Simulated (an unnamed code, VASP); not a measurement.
**One calculation of HfN, two programs**

```xyz
16
Lattice="0.0000 6.2025 0.0000 -5.3716 -3.1013 0.0000 0.0000 0.0000 24.7942" Properties=species:S:1:pos:R:3 pbc="T T T"
N    -1.7905    1.0338   14.2106
N    -4.4475   -0.4985   14.5585
N    -1.7890    4.1009   14.5585
N    -4.5066    2.6002   14.5585
N    -2.6877    2.5954   17.0354
N     0.0000    4.1350   17.0155
N    -2.6943   -0.5240   17.0354
N     0.0104    1.0299   17.0354
Hf   -0.8777    2.5732   15.7431
Hf   -3.5801    1.0545   15.7431
Hf   -0.9137    5.6761   15.7431
Hf   -3.5810    4.1350   15.7133
Hf   -1.7861    4.1337   18.3322
Hf   -4.4797    2.5812   18.3322
Hf   -1.7905    1.0338   18.3546
Hf   -4.4774   -0.5124   18.3322
```

Alike in both runs: task single point; functional PBEsol; k mesh 6 × 6 × 1; occupations methfessel-paxton of order 1, width 0.1 eV; no spin polarisation.

|  | VASP | unnamed code |
| --- | --- | --- |
| version | VASP 6.6.1 | unnamed code |
| potentials or method | VASP PAW PBE potentials, release 64 (N, Hf_pv) | scalar-relativistic, plane waves, PAW |
| plane-wave cutoff (eV) | 520 | 420 |
| valence electrons in the cell | 120 | 248 |

```tsv
	VASP	unnamed code	unnamed code less VASP
gap on the k mesh at the Fermi level (eV)	none	none	-
rms of the force components (eV/Å)	1.946	1.951	+0.0048
```

VASP's potentials were made for PBE, not for PBEsol, and the unnamed code warns of the same on its side. A gap of «none» marks a metal or a gap that the smearing closes. VASP's potentials hold 120 valence electrons a cell and the unnamed code's 248, so a difference there can come from the potentials and not from the codes. The unnamed code's warnings: vacuum below fermi.

Spin-orbit coupling is off throughout.

Time and hardware:

- unnamed code: 4.6 s of wall time on 1 NVIDIA H100 GPU, with 4 threads of an AMD EPYC 7R13 (Zen 3).

Each time is that of a single run on a host shared with other jobs, which can slow it. A time includes anything else that the run computed. The unnamed code was a development build.
